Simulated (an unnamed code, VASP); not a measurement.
**ZnO in VASP and in the unnamed code**

```
CELL_PARAMETERS angstrom
3.23520 0.00000 0.00000
-1.61760 2.80177 0.00000
0.00000 0.00000 5.62833
ATOMIC_POSITIONS crystal
Zn 0.33333 0.66667 0.00124
Zn 0.66667 0.33333 0.50124
O 0.33333 0.66667 0.38086
O 0.66667 0.33333 0.88086
```

Change from the starting cell: strain +0.000 along x and y, +0.080 along z, atoms carried along.

Alike in both runs: task single point; functional r2SCAN; k mesh 12 × 12 × 6; occupations gaussian, width 0.05 eV; no spin polarisation.

```csv
,VASP,unnamed code
version,VASP 6.6.1,unnamed code
potentials or method,"VASP PAW PBE potentials, release 64 (Zn, O)","scalar-relativistic, plane waves, PAW"
plane-wave cutoff (eV),520,500
valence electrons in the cell,36,36
```

|  | VASP | unnamed code | unnamed code less VASP |
| --- | --- | --- | --- |
| gap on the k mesh at the Fermi level (eV) | 0.98 | 0.99 | +0.009 |
| least direct gap on the mesh (eV) | 0.98 | 0.99 | +0.009 |
| pressure (GPa) | -7.9 | -8.7 | -0.84 |
| traceless stress, the component that is largest in VASP (GPa) | -8.31 | -8.08 | +0.230 |
| rms of the force components (eV/Å) | 0.154 | 0.142 | -0.0119 |

VASP's potentials were made for PBE, not for r2SCAN. Atom by atom the forces differ by 0.012 eV/Å (rms over components).

Time and hardware:

- unnamed code: 20 s of wall time on 2 threads of an Arm Neoverse N1, started by `dft run input.yaml --threads 2 --pin off --max-ram 5120MiB --backend cpu --events-out ev --progress --plain --runs-dir out`.

Each time is that of a single run on a shared host, so it is rough. A run may also have computed things that aren't shown. The unnamed code was a development build. These times show the scale of the cost.
